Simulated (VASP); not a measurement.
# Si2Mo (I4/mmm) in VASP: single point with PBE

Aim: the single point of Si2Mo with PBE.

Program: VASP 6.6.1. These are calculated values, not measurements. Logs are shortened: lines on timing, memory, paths and dates and some standing lists are left out, and cuts for length are marked.

### 1 The cell of the first run

Symmetry: I4/mmm, No. 139, tetragonal system. The conventional cell has a = 3.217 Å, b = 3.217 Å, c = 7.873 Å, α = 90.00°, β = 90.00°, γ = 90.00°. Si (site symmetry 4mm) has 9 Si at 2.60 to 3.22 Å and 5 Mo at 2.62 to 2.64 Å within 3.4 Å. Within 3.5 Å of Mo (site symmetry 4/mmm) lie 10 Si at 2.62 to 2.64 Å and 4 Mo at 3.22 Å.

### 2 Single point, PBE

INCAR reads:

```
SYSTEM = Si2Mo
ALGO = Normal ; EDIFF = 1E-7
ENCUT = 520 ; GGA = PE
ISIF = 2 ; ISMEAR = 1
LASPH = .TRUE. ; LCHARG = .FALSE.
LREAL = Auto ; LUSENCCL = .FALSE.
LWAVE = .FALSE. ; NBANDS = 231
NELM = 100 ; PREC = Accurate
SIGMA = 0.1
```

KPOINTS reads:

```
k-points
0
G
  2 2 2
  0 0 0
```

POSCAR reads:

```
Si2Mo
1.0
    9.6508102916      0.0000000000      0.0000000000
    0.0000000000      9.6508102916      0.0000000000
   -3.2169367639     -3.2169367639      7.8733419758
Si Mo
36 18
Direct
    0.2216420938      0.2216420938      0.1649262815
    0.1116912395      0.1116912395      0.3350737185
    0.2216420938      0.2216420938      0.6649262815
    0.1116912395      0.1116912395      0.8350737185
    0.2216420938      0.5549754272      0.1649262815
    0.1116912395      0.4450245728      0.3350737185
    0.2216420938      0.5549754272      0.6649262815
    0.1116912395      0.4450245728      0.8350737185
    0.2216420938      0.8883087605      0.1649262815
    0.1116912395      0.7783579062      0.3350737185
    0.2216420938      0.8883087605      0.6649262815
    0.1116912395      0.7783579062      0.8350737185
    0.5549754272      0.2216420938      0.1649262815
    0.4450245728      0.1116912395      0.3350737185
    0.5549754272      0.2216420938      0.6649262815
    0.4450245728      0.1116912395      0.8350737185
    0.5549754272      0.5549754272      0.1649262815
    0.4450245728      0.4450245728      0.3350737185
    0.5549754272      0.5549754272      0.6649262815
    0.4450245728      0.4450245728      0.8350737185
    0.5549754272      0.8883087605      0.1649262815
    0.4450245728      0.7783579062      0.3350737185
    0.5549754272      0.8883087605      0.6649262815
    0.4450245728      0.7783579062      0.8350737185
    0.8883087605      0.2216420938      0.1649262815
    0.7783579062      0.1116912395      0.3350737185
    0.8883087605      0.2216420938      0.6649262815
    0.7783579062      0.1116912395      0.8350737185
    0.8883087605      0.5549754272      0.1649262815
    0.7783579062      0.4450245728      0.3350737185
    0.8883087605      0.5549754272      0.6649262815
    0.7783579062      0.4450245728      0.8350737185
    0.8883087605      0.8883087605      0.1649262815
    0.7783579062      0.7783579062      0.3350737185
    0.8883087605      0.8883087605      0.6649262815
    0.7783579062      0.7783579062      0.8350737185
    0.0000000000      0.0000000000      0.0000000000
    0.0000000000      0.0000000000      0.5000000000
    0.0000000000      0.3333333333      0.0000000000
    0.0000000000      0.3333333333      0.5000000000
    0.0000000000      0.6666666667      0.0000000000
    0.0000000000      0.6666666667      0.5000000000
    0.3333333333      0.0000000000      0.0000000000
    0.3333333333      0.0000000000      0.5000000000
    0.3333333333      0.3333333333      0.0000000000
    0.3333333333      0.3333333333      0.5000000000
    0.3333333333      0.6666666667      0.0000000000
    0.3333333333      0.6666666667      0.5000000000
    0.6666666667      0.0000000000      0.0000000000
    0.6666666667      0.0000000000      0.5000000000
    0.6666666667      0.3333333333      0.0000000000
    0.6666666667      0.3333333333      0.5000000000
    0.6666666667      0.6666666667      0.0000000000
    0.6666666667      0.6666666667      0.5000000000
```

Potentials or basis: VASP PAW PBE potentials, release 64 (Si, Mo_sv).

On the command line:

```console
cat potpaw_PBE.64/Si/POTCAR potpaw_PBE.64/Mo_sv/POTCAR > POTCAR
mpirun -np 1 vasp_std > vasp.out
```

OUTCAR:

```text
SYSTEM = Si2Mo
   EDIFF = 1E-7
   ENCUT = 520
   GGA = PE
   ISIF = 2
   ISMEAR = 1
   LASPH = .TRUE.
   LREAL = Auto
   NELM = 100
   PREC = Accurate

 ion  position               nearest neighbor table
   1  0.222  0.222  0.165-   4 2.60  37 2.62  39 2.62  43 2.62  45 2.62  46 2.64   2 2.64  14 2.64
                             6 2.64  18 2.64
   2  0.112  0.112  0.335-   3 2.60  46 2.62  44 2.62  40 2.62  38 2.62  37 2.64   1 2.64  25 2.64
                             9 2.64  33 2.64
   3  0.222  0.222  0.665-   2 2.60  38 2.62  40 2.62  44 2.62  46 2.62  45 2.64   4 2.64  16 2.64
                             8 2.64  20 2.64
   4  0.112  0.112  0.835-   1 2.60  45 2.62  43 2.62  39 2.62  37 2.62  38 2.64   3 2.64  27 2.64
                            11 2.64  35 2.64
   5  0.222  0.555  0.165-   8 2.60  41 2.62  47 2.62  39 2.62  45 2.62  48 2.64  10 2.64  22 2.64
                             6 2.64  18 2.64
   6  0.112  0.445  0.335-   7 2.60  46 2.62  40 2.62  48 2.62  42 2.62  39 2.64   1 2.64  25 2.64
                             5 2.64  29 2.64
   7  0.222  0.555  0.665-   6 2.60  42 2.62  48 2.62  40 2.62  46 2.62  47 2.64  12 2.64  24 2.64
                             8 2.64  20 2.64
   8  0.112  0.445  0.835-   5 2.60  45 2.62  39 2.62  47 2.62  41 2.62  40 2.64   3 2.64  27 2.64
                             7 2.64  31 2.64
   9  0.222  0.888  0.165-  12 2.60  41 2.62  37 2.62  47 2.62  43 2.62  44 2.64  10 2.64   2 2.64
[... 77 lines left out ...]
  48  0.333  0.667  0.500-  10 2.62  11 2.62   7 2.62  22 2.62   6 2.62  23 2.62  18 2.62  19 2.62
                             5 2.64  24 2.64  42 3.22  44 3.22  46 3.22  54 3.22
  49  0.667  0.000  0.000-  25 2.62  33 2.62  36 2.62  13 2.62  28 2.62  21 2.62  24 2.62  16 2.62
                            26 2.64  23 2.64  37 3.22  51 3.22  53 3.22  43 3.22
  50  0.667  0.000  0.500-  27 2.62  34 2.62  35 2.62  15 2.62  26 2.62  23 2.62  22 2.62  14 2.62
                            21 2.64  28 2.64  38 3.22  52 3.22  54 3.22  44 3.22
  51  0.667  0.333  0.000-  25 2.62  28 2.62  13 2.62  32 2.62  29 2.62  16 2.62  17 2.62  20 2.62
                            30 2.64  15 2.64  39 3.22  49 3.22  45 3.22  53 3.22
  52  0.667  0.333  0.500-  26 2.62  27 2.62  15 2.62  30 2.62  14 2.62  31 2.62  18 2.62  19 2.62
                            13 2.64  32 2.64  40 3.22  50 3.22  46 3.22  54 3.22
  53  0.667  0.667  0.000-  33 2.62  29 2.62  21 2.62  36 2.62  17 2.62  24 2.62  32 2.62  20 2.62
                            34 2.64  19 2.64  41 3.22  49 3.22  47 3.22  51 3.22
  54  0.667  0.667  0.500-  35 2.62  31 2.62  23 2.62  34 2.62  19 2.62  30 2.62  22 2.62  18 2.62
                            17 2.64  36 2.64  42 3.22  50 3.22  48 3.22  52 3.22

  LATTYP: Found a base centered monoclinic cell.
 ALAT       =    13.6483068023
 B/A-ratio  =     1.0000000000
 C/A-ratio  =     0.6662535272
 COS(beta)  =    -0.5003100468

  Lattice vectors:

 A1 = (   9.6508102916,   0.0000000000,   0.0000000000)
 A2 = (   0.0000000000,   9.6508102916,   0.0000000000)
 A3 = (  -3.2169367639,  -3.2169367639,   7.8733419758)

Analysis of symmetry for initial positions (statically):
=====================================================================
 Subroutine PRICEL returns following result:

  LATTYP: Found a body centered tetragonal cell.
 ALAT       =     3.2169367635
 C/A-ratio  =     2.4474655719

  Lattice vectors:

 A1 = (   1.6084683820,  -1.6084683816,  -3.9366709879)
 A2 = (  -1.6084683816,   1.6084683820,  -3.9366709879)
 A3 = (   1.6084683816,   1.6084683816,   3.9366709879)

  18 primitive cells build up your supercell.

 Routine SETGRP: Setting up the symmetry group for a
 base centered monoclinic supercell.

 Subroutine GETGRP returns: Found  4 space group operations
 (whereof  4 operations were pure point group operations)
 out of a pool of  4 trial point group operations.

The static configuration has the point symmetry C_2h.

Analysis of symmetry for dynamics (positions and initial velocities):
=====================================================================
 Subroutine PRICEL returns following result:

  LATTYP: Found a body centered tetragonal cell.
 ALAT       =     3.2169367635
 C/A-ratio  =     2.4474655719

  Lattice vectors:

 A1 = (   1.6084683820,  -1.6084683816,  -3.9366709879)
 A2 = (  -1.6084683816,   1.6084683820,  -3.9366709879)
 A3 = (   1.6084683816,   1.6084683816,   3.9366709879)

  18 primitive cells build up your supercell.

[... 44 lines left out ...]
 generate k-points for:    2    2    2

 Generating k-lattice:

  Cartesian coordinates                     Fractional coordinates (reciprocal lattice)
     0.051809121 -0.000000000  0.021168478     0.500000000  0.000000000  0.000000000
    -0.000000000  0.051809121  0.021168478     0.000000000  0.500000000  0.000000000
     0.000000000  0.000000000  0.063505434     0.000000000  0.000000000  0.500000000

  Length of vectors
     0.055966861  0.055966861  0.063505434

  Shift w.r.t. Gamma in fractional coordinates (k-lattice)
     0.000000000  0.000000000  0.000000000

 Subroutine IBZKPT returns following result:
 ===========================================

 Found      6 irreducible k-points:

 Following reciprocal coordinates:
            Coordinates               Weight
  0.000000  0.000000  0.000000      1.000000
  0.500000  0.000000  0.000000      2.000000
  0.500000  0.500000  0.000000      1.000000
  0.000000  0.000000  0.500000      1.000000
  0.500000  0.000000  0.500000      2.000000
  0.500000  0.500000  0.500000      1.000000
   k-points           NKPTS =      6   k-points in BZ     NKDIM =      6   number of bands    NBANDS=    231
   number of dos      NEDOS =    301   number of ions     NIONS =     54
   total plane-waves  NPLWV = 362880
   dimension x,y,z NGX =    72 NGY =   72 NGZ =   70
   dimension x,y,z NGXF=   144 NGYF=  144 NGZF=  140
   ions per type =              36  18
   NGX,Y,Z   is equivalent  to a cutoff of  12.40, 12.40, 12.80 a.u.
   NGXF,Y,Z  is equivalent  to a cutoff of  24.81, 24.81, 25.60 a.u.
 SYSTEM =  Si2Mo
   PREC   = accura    normal or accurate (medium, high low for compatibility)
   ISTART =      0    job   : 0-new  1-cont  2-samecut
   ICHARG =      2    charge: 1-file 2-atom 10-const
   ISPIN  =      1    spin polarized calculation?
   LNONCOLLINEAR =      F non collinear calculations
   LSORBIT =      F    spin-orbit coupling
   LASPH  =      T    aspherical Exc in radial PAW
   ENCUT  =  520.0 eV  38.22 Ry    6.18 a.u.  17.94 17.94 16.91*2*pi/ulx,y,z
   NELM   =    100;   NELMIN=  2; NELMDL= -5     # of ELM steps
   EDIFF  = 0.1E-06   stopping-criterion for ELM
   LREAL  =      T    real-space projection
   EDIFFG = 0.1E-05   stopping-criterion for IOM
   NSW    =      0    number of steps for IOM
   IBRION =     -1    ionic relax: 0-MD 1-quasi-New 2-CG
   NFREE  =      0    steps in history (QN), initial steepest desc. (CG)
   ISIF   =      2    stress and relaxation
   ISYM   =      2    0-nonsym 1-usesym 2-fastsym
   POTIM  = 0.5000    time-step for ionic-motion
   TEBEG  =    0.0;   TEEND  =   0.0 temperature during run
   PSTRESS=    0.0 pullay stress
   NELECT =     396.0000    total number of electrons
   NUPDOWN=      -1.0000    fix difference up-down
   EMIN   =  10.00;   EMAX   =-10.00  energy-range for DOS
   EFERMI =   0.00;   METHOD = LEGACY
   ISMEAR =     1;   SIGMA  =   0.10  broadening in eV -4-tet -1-fermi 0-gaus
   EFERMI_NEDOS =   21; number of points for ismear=-14 and -15
   IALGO  =     38    algorithm
   IMIX   =      4    mixing-type and parameters
     AMIX     =   0.40;   BMIX     =  1.00
     AMIX_MAG =   1.60;   BMIX_MAG =  1.00
  volume/ion in A,a.u.               =      13.58        91.64
  Fermi-wavevector in a.u.,A,eV,Ry     =   1.333146  2.519280 24.181334  1.777278
  Thomas-Fermi vector in A             =   2.462027
   LORBIT       =      0    0 simple, 1 ext, 2 COOP (PROOUT), +10 PAW based schemes
   GGA     = PE    functional components
   LHFCALC =     F    Hartree Fock is set to
   AEXX    =    0.0000 exact exchange contribution
   IVDW    =     0    specifies the selected vdW correction
   LEPSILON=     F    determine dielectric tensor
   LRPA    =     F    only Hartree local field effects (RPA)
 non-spin polarized calculation
 Methfessel and Paxton  Order N= 1 SIGMA  =   0.10
  energy-cutoff  :      520.00
  volume of cell :      733.31
 maximum number of plane-waves:     19778
 NGX is ok and might be reduce to    72

 number of electron     396.0000025 magnetization

 Free energy of the ion-electron system (eV)
  ---------------------------------------------------
  ext. energy  EPLUGINS =         0.00000000
  ---------------------------------------------------
  free energy    TOTEN  =      -418.86257601 eV

  energy without entropy =     -418.86892338  energy(sigma->0) =     -418.86469180

 E-fermi :  12.1888     XC(G=0): -12.3690

 val. band max:       11.9561684654   @ k =   0.5000   0.5000   0.0000
 cond. band min:      12.2679038678   @ k =   0.5000   0.0000   0.0000
 fundamental gap:      0.3117354023
 Fermi energy:        12.1888253446

 k-point     1 :       0.0000    0.0000    0.0000
  band No.  band energies     occupation
      1     -48.6736      2.00000
      2     -48.6731      2.00000
      3     -48.6607      2.00000
      4     -48.6607      2.00000
      5     -48.6607      2.00000
      6     -48.6607      2.00000
[... 1267 lines left out ...]
    209      13.8759     -0.00000
    210      13.8759     -0.00000
 [bands above 210 left out]

------------------------ aborting loop because EDIFF is reached ----------------------------------------

  FORCE on cell =-STRESS in cart. coord.  units (eV):
  Direction    XX          YY          ZZ          XY          YZ          ZX
  --------------------------------------------------------------------------------------
  -------------------------------------------------------------------------------------
  Total        0.3984743      0.3984743      0.0375497     -1.3906690      0.0849983      0.0849983
  in kB        0.8706111      0.8706111      0.0820410     -3.0384192      0.1857096      0.1857095
  external PRESSURE =       0.6077544 kB  Pullay stress =       0.0000000 kB

 VOLUME and BASIS-vectors are now :
 -----------------------------------------------------------------------------
  energy-cutoff  :      520.00
  volume of cell :      733.31
      direct lattice vectors                 reciprocal lattice vectors
     9.650810292  0.000000000  0.000000000     0.103618242 -0.000000000  0.042336956
     0.000000000  9.650810292  0.000000000    -0.000000000  0.103618242  0.042336956
    -3.216936764 -3.216936764  7.873341976     0.000000000  0.000000000  0.127010868

 POSITION                                       TOTAL-FORCE (eV/Angst)
 -----------------------------------------------------------------------------------
      1.60847      1.60847      1.29852         0.003217      0.003217      0.032472
     -0.00000     -0.00000      2.63815        -0.003217     -0.003217     -0.032472
     -0.00000     -0.00000      5.23519         0.003217      0.003217      0.032472
     -1.60847     -1.60847      6.57482        -0.003217     -0.003217     -0.032472
      1.60847      4.82541      1.29852         0.003217      0.003217      0.032472
     -0.00000      3.21694      2.63815        -0.003217     -0.003217     -0.032472
[... 46 lines left out ...]
      6.43387      6.43387      0.00000         0.000000      0.000000     -0.000000
      4.82541      4.82541      3.93667         0.000000      0.000000     -0.000000
 -----------------------------------------------------------------------------------
    total drift:                               -0.000000     -0.000000      0.000000

  FREE ENERGIE OF THE ION-ELECTRON SYSTEM (eV)
  ---------------------------------------------------
  free  energy   TOTEN  =      -418.8625760062 eV

  energy  without entropy=     -418.8689233811  energy(sigma->0) =     -418.86469180
```

Wall time 3.4 min (1 × NVIDIA H100 80GB with 1 thread of AMD EPYC 7R13 (Zen 3), shared host); peak memory 2 GiB.

What came out:

| Property | Result |
| --- | --- |
| Free energy | -418.8626 eV |
| Pressure | 0.1 GPa |
| Largest force | 0.033 eV/Å |
| Band gap on the k mesh | zero (bands 198 and 199 overlap by 0.53 eV) |

Forces on the atoms (eV/Å):
```
Si   0.003  0.003  0.032
Si  -0.003 -0.003 -0.032
Si   0.003  0.003  0.032
Si  -0.003 -0.003 -0.032
Si   0.003  0.003  0.032
Si  -0.003 -0.003 -0.032
Si   0.003  0.003  0.032
Si  -0.003 -0.003 -0.032
Si   0.003  0.003  0.032
Si  -0.003 -0.003 -0.032
Si   0.003  0.003  0.032
Si  -0.003 -0.003 -0.032
Si   0.003  0.003  0.032
Si  -0.003 -0.003 -0.032
Si   0.003  0.003  0.032
Si  -0.003 -0.003 -0.032
Si   0.003  0.003  0.032
Si  -0.003 -0.003 -0.032
Si   0.003  0.003  0.032
Si  -0.003 -0.003 -0.032
Si   0.003  0.003  0.032
Si  -0.003 -0.003 -0.032
Si   0.003  0.003  0.032
Si  -0.003 -0.003 -0.032
Si   0.003  0.003  0.032
Si  -0.003 -0.003 -0.032
Si   0.003  0.003  0.032
Si  -0.003 -0.003 -0.032
Si   0.003  0.003  0.032
Si  -0.003 -0.003 -0.032
Si   0.003  0.003  0.032
Si  -0.003 -0.003 -0.032
Si   0.003  0.003  0.032
Si  -0.003 -0.003 -0.032
Si   0.003  0.003  0.032
Si  -0.003 -0.003 -0.032
Mo   0.000  0.000  0.000
Mo   0.000  0.000  0.000
Mo   0.000  0.000  0.000
Mo   0.000  0.000  0.000
Mo   0.000  0.000  0.000
Mo   0.000  0.000  0.000
Mo   0.000  0.000  0.000
Mo   0.000  0.000  0.000
Mo   0.000  0.000  0.000
Mo   0.000  0.000  0.000
Mo   0.000  0.000  0.000
Mo   0.000  0.000  0.000
Mo   0.000  0.000  0.000
Mo   0.000  0.000  0.000
Mo   0.000  0.000  0.000
Mo   0.000  0.000  0.000
Mo   0.000  0.000  0.000
Mo   0.000  0.000  0.000
```

Caveat: the k points lie up to 0.40 Å⁻¹ apart, too coarse for converged energies and pressures of a metal.

The gap in the log of VASP goes by the Fermi energy; the results here count the filled bands.